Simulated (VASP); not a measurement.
Here is a VASP 6.6.1 calculation.

The input POSCAR:

```
Cr
1.0
    2.5351041199      0.0000000000      0.0000000000
   -1.2675520599      2.1954645691      0.0000000000
    0.0000000000      0.0000000000      4.1352877884
Cr
2
Direct
    0.6666666667      0.3333333333      0.7500000000
    0.3333333333      0.6666666667      0.2500000000
```

Contents of INCAR.step1:

```
PREC = Accurate
ENCUT = 520
EDIFF = 1E-5
ISMEAR = -1
SIGMA = 0.05
LREAL = F
LASPH = T
NELM = 150
ALGO = Normal
ISIF = 2
LWAVE = T
ISPIN = 2
MAGMOM = 3 3
LORBIT = 11
LMAXMIX = 4
NBANDS = 23
GGA = PE
```

File INCAR.step2:

```
PREC = Accurate
ENCUT = 520
EDIFF = 1E-7
ISMEAR = -1
SIGMA = 0.05
LREAL = F
LASPH = T
NELM = 150
ALGO = Normal
ISIF = 2
LWAVE = F
LCHARG = T
ISPIN = 2
MAGMOM = 3 3
LORBIT = 11
LMAXMIX = 4
GGA = PS
LHFCALC = T
AEXX = 0.25
PRECFOCK = Normal
LELF = T
LVHAR = T
NBANDS = 23
ISTART = 1
```

The input KPOINTS:

```
Automatic mesh
0
Gamma
  6 6 3
```

Potentials or basis: VASP PAW PBE potentials, release 64 (Cr_pv).

Launch:

```console
$ cat potpaw_PBE.64/Cr_pv/POTCAR > POTCAR
$ cp INCAR.step1 INCAR
$ mpirun -np 1 vasp_std > vasp.out
$ cp INCAR.step2 INCAR
$ mpirun -np 1 vasp_std > vasp.out
```

Q: Estimate the site moments.

A: Cr +0.08 μB.

Q: Estimate the pressure.

A: -11.5 GPa.

Q: Estimate the net moment.

A: 0.17 μB per cell.

Stress tensor (GPa, compression positive):
```
-20.64   0.00   0.00
  0.00 -20.64   0.00
  0.00   0.00   6.83
```

Caveat: the k points lie up to 0.51 Å⁻¹ apart; the PAW data sets were made with another functional, which shifts forces and pressure a little.

Run time: the VASP run behind this (2 atoms in its input) took 2.3 h (wall time) on one MPI rank of virtual AMD Turin. The host was shared, so the time is rough.
